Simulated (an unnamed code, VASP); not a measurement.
TaN: VASP beside the unnamed code

```
Ta N
1.0
     0.00000    2.17900    2.17900
     2.17900    0.00000    2.17900
     2.17900    2.17900    0.00000
Ta N
1 1
Direct
  0.50000 0.50000 0.50000
  0.00000 0.00000 0.00000
```

Alike in both runs: task relaxation of cell and atoms; functional r2SCAN; dispersion D3(BJ); k mesh 10 × 10 × 10; occupations fermi-dirac, width 0.05 eV; no spin polarisation.

```csv
,VASP,unnamed code
version,VASP 6.6.1,unnamed code
potentials or method,"VASP PAW PBE potentials, release 64 (Ta_pv, N)",unnamed-code PAW
plane-wave cutoff (eV),600,500
valence electrons in the cell,16,18
```

VASP gave:

| Property | Result |
| --- | --- |
| gap on the k mesh at the Fermi level, each at its own relaxed structure (eV) | none |
| relaxed volume (Å³/atom) | 10.58 |
| relaxed length of the cell vector where the two differ most in proportion (Å) | 3.104 |

Problem. Estimate the unnamed code's values.

Solution. gap on the k mesh at the Fermi level, each at its own relaxed structure (eV): none; relaxed volume (Å³/atom): 10.52; relaxed length of the cell vector where the two differ most in proportion (Å): 3.098.

VASP's potentials were made for PBE, not for r2SCAN. A gap of «none» marks a metal or a gap that the smearing closes. VASP's potentials hold 16 valence electrons a cell and the unnamed code's 18, so a difference there can come from the potentials and not from the codes.

Neither program's run includes spin-orbit coupling. Noted on the unnamed code's run: the plane-wave basis is chosen anew once the cell has moved, so the energies of steps on either side of that aren't comparable.

Run times:

- unnamed code: 5.5 s of wall time on 2 threads of an Arm Neoverse V2, started by `dft run input.yaml --threads 2 --pin off --max-ram 5632MiB --backend cpu --events-out ev --progress --plain --runs-dir out`.

Each run was timed once on a host shared with other jobs, which can slow it. The unnamed code's time covers its whole relaxation, of 5 steps. The unnamed code was a development build. These times show the scale of the cost.
